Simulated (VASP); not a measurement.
A run of VASP 6.6.1 is set up as follows.

Contents of INCAR:

```
PREC = Accurate ; ENCUT = 520
EDIFF = 1E-7 ; ISMEAR = 0
SIGMA = 0.05 ; LREAL = Auto
LASPH = True ; NELM = 100
ALGO = Normal ; ISIF = 2
LWAVE = False ; LCHARG = False
LDIPOL = True ; IDIPOL = 3
DIPOL = 0.5 0.5 0.292 ; NBANDS = 68
```

The input KPOINTS:

```
Automatic mesh
0
Gamma
  6 4 1
```

Contents of POSCAR:

```
HC12
1.0
    4.8892663280      0.0000000000      0.0000000000
   -2.4446331640      6.7739291692      0.0000000000
    0.0000000000      0.0000000000     22.7684096771
C H
24 2
Direct
    0.4020794403      0.3041588806      0.1756820110
    0.4020794403      0.8041588805      0.1756820110
    0.9020794403      0.3041588806      0.1756820110
    0.9020794403      0.8041588805      0.1756820110
    0.1630408159      0.3260816317      0.2059829668
    0.1630408159      0.8260816317      0.2059829668
    0.6630408159      0.3260816317      0.2059829668
    0.6630408159      0.8260816317      0.2059829668
    0.1846395683      0.3692791367      0.2666259491
    0.1846395683      0.8692791367      0.2666259491
    0.6846395683      0.3692791367      0.2666259491
    0.6846395683      0.8692791367      0.2666259491
    0.4461625696      0.3923265051      0.2960492075
    0.4461625696      0.8923265051      0.2960492075
    0.9461625696      0.3923265051      0.2960492075
    0.9461625696      0.8923265051      0.2960492075
    0.4715644646      0.4431294558      0.3591099590
    0.4715644646      0.9431294558      0.3591099590
    0.9715644646      0.4431294558      0.3591099590
    0.9715644646      0.9431294558      0.3591099590
    0.2327030006      0.4654044969      0.3851129614
    0.2327030006      0.9654044969      0.3851129614
    0.7327030006      0.4654044969      0.3851129614
    0.7327030006      0.9654044969      0.3851129614
    0.2327030006      0.8616074230      0.4189317485
    0.2327030006      1.0692015708      0.4189317485
```

Potentials or basis: VASP PAW LDA potentials, release 64 (C, H).

Run with:

```bash
$ cat potpaw_LDA.64/C/POTCAR potpaw_LDA.64/H/POTCAR > POTCAR
$ mpirun -np 1 vasp_std > vasp.out
```

Question: What does it give for the largest force?

Answer: 5.113 eV/Å.

Question: Predict the band gap on the k mesh.

Answer: Zero (bands 49 and 50 overlap by 0.02 eV).

Forces on the atoms (eV/Å):
```
C    0.006  0.304  1.762
C    0.313  0.340  1.908
C   -0.004  0.277  1.757
C   -0.313  0.342  1.909
C    0.005 -0.692 -3.396
C    0.000 -0.774 -3.565
C   -0.004 -0.690 -3.377
C    0.000 -0.633 -3.125
C   -0.020  0.400  1.504
C   -0.029  0.363  1.261
C    0.015  0.398  1.491
C    0.028  0.261  1.167
C    0.019 -0.003  0.092
C    0.555  0.153  1.066
C   -0.014  0.068  0.061
C   -0.624  0.195  1.014
C    0.008 -0.102 -0.303
C    3.604  0.499 -3.592
C    0.006 -0.125 -0.375
C   -3.424 -1.448 -3.432
C   -0.030  0.225  0.414
C   -0.445  0.473  3.099
C    0.014  0.178  0.302
C    0.150  0.067  0.103
H   -0.685 -1.832  1.395
H    0.870  1.756  0.861
```

The LDA single point behind this (26 atoms in its input) took 56 min (wall time) on one MPI rank of Intel Xeon 8481C. The host was shared with other jobs.
